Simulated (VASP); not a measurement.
Ti6Ge, 7 atoms in the cell. It takes space group C2 (No. 5, monoclinic). The conventional cell has a = 9.450 Å, b = 5.065 Å, c = 5.148 Å, α = 90.00°, β = 97.50°, γ = 90.00°. Within 3.8 Å of Ti (site symmetry 1) lie 12 Ti at 2.66 to 3.74 Å and 2 Ge at 2.88 to 2.89 Å. Ti (site symmetry 1) has 11 Ti at 2.66 to 3.74 Å and 2 Ge at 2.69 to 2.77 Å within 3.8 Å. Within 3.7 Å of Ti (site symmetry 1) lie 12 Ti at 2.68 to 3.69 Å and 2 Ge at 2.92 to 3.01 Å. Within 3.5 Å of Ge (site symmetry 2) lie 12 Ti at 2.69 to 3.01 Å. 

- Program: VASP 6.6.1
- Task: single point
- Functional: PBE
- Potentials or basis: VASP PAW PBE potentials, release 64 (Ti_sv, Ge_d)
- Cutoff: 620 eV
- k mesh: 8 × 8 × 6
- Occupations: gaussian, width 0.1 eV
- Spin: no spin polarisation
- Dipole correction: no
- Second try: not_converged
- Further INCAR settings: ALGO = All; EDIFF = 1e-06; NBANDS = 52

Potentials or basis: VASP PAW PBE potentials, release 64 (Ti_sv, Ge_d).

Launch:

```sh
$ cat potpaw_PBE.64/Ti_sv/POTCAR potpaw_PBE.64/Ge_d/POTCAR > POTCAR
$ mpirun -np 4 vasp_std > vasp.out
```

Hardware: 4 MPI ranks on Intel(R) Xeon(R) Platinum 8259CL CPU @ 2.50GHz (Skylake/Cascade Lake), on a shared host.

**Question.** How long does it take, and how much memory?

**Answer.** Wall time 11 min on 4 MPI ranks on Intel(R) Xeon(R) Platinum 8259CL CPU @ 2.50GHz (Skylake/Cascade Lake), with other jobs on the host, peak memory 1.6 GiB a rank. Counts: scf iterations 48, k points 114.
